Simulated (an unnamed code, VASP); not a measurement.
## Two plane-wave programs on Zr2BN3

```
Zr B N
1.0
     5.28937    0.00000    0.00000
    -2.64469    4.58073    0.00000
     0.00000    0.00000    2.69649
Zr B N
2 1 3
Direct
  0.33333 0.66667 0.00000
  0.66667 0.33333 0.00000
  0.00000 0.00000 0.00000
  0.50000 0.00000 0.50000
  0.50000 0.50000 0.50000
  0.00000 0.50000 0.50000
```

Change from the starting cell: species swapped into the EuB2Rh3 type (P6/mmm, No. 191).

Alike in both runs: task relaxation of cell and atoms; functional PBE; k mesh 6 × 6 × 6; occupations gaussian, width 0.1 eV; no spin polarisation.

|  | VASP | unnamed code |
| --- | --- | --- |
| version | VASP 6.6.1 | unnamed code |
| potentials or method | VASP PAW PBE potentials, release 64 (Zr_sv, B, N), cutoff 600 eV | scalar-relativistic, plane waves, PAW |
| valence electrons in the cell | 42 | 42 |

The unnamed code gave:

| Quantity | Value |
| --- | --- |
| gap on the k mesh at the Fermi level, each at its own relaxed structure (eV) | none |
| relaxed volume (Å³/atom) | 13.60 |
| relaxed length of the cell vector where the two differ most in proportion (Å) | 5.636 |

Question: What did VASP give for the same quantities?

Answer: gap on the k mesh at the Fermi level, each at its own relaxed structure (eV): none; relaxed volume (Å³/atom): 13.58; relaxed length of the cell vector where the two differ most in proportion (Å): 5.632.

A gap of «none» marks a metal or a gap that the smearing closes.

The k mesh is coarse, so the values compare programs but aren't converged. Noted on VASP's run: the volume moved by over 15 %.

Time and hardware:

|  | VASP | unnamed code |
| --- | --- | --- |
| wall time | not given | 19 s |
| run on | 1 core | 1 thread |
| processor | Intel Xeon Platinum 8488C (Sapphire Rapids) | Intel Xeon 6975P-C (Granite Rapids) |
| launch command | `mpirun -np 1 vasp_std > vasp.out` | `dft run input.yaml --threads 1 --pin off --max-ram 2560MiB --backend cpu --events-out ev --progress --plain --runs-dir out` |

Each time is that of a single run on a host shared with other jobs, which can slow it. The unnamed code's time covers its whole relaxation, of 8 steps. The unnamed code was a development build. These times show the scale of the cost.
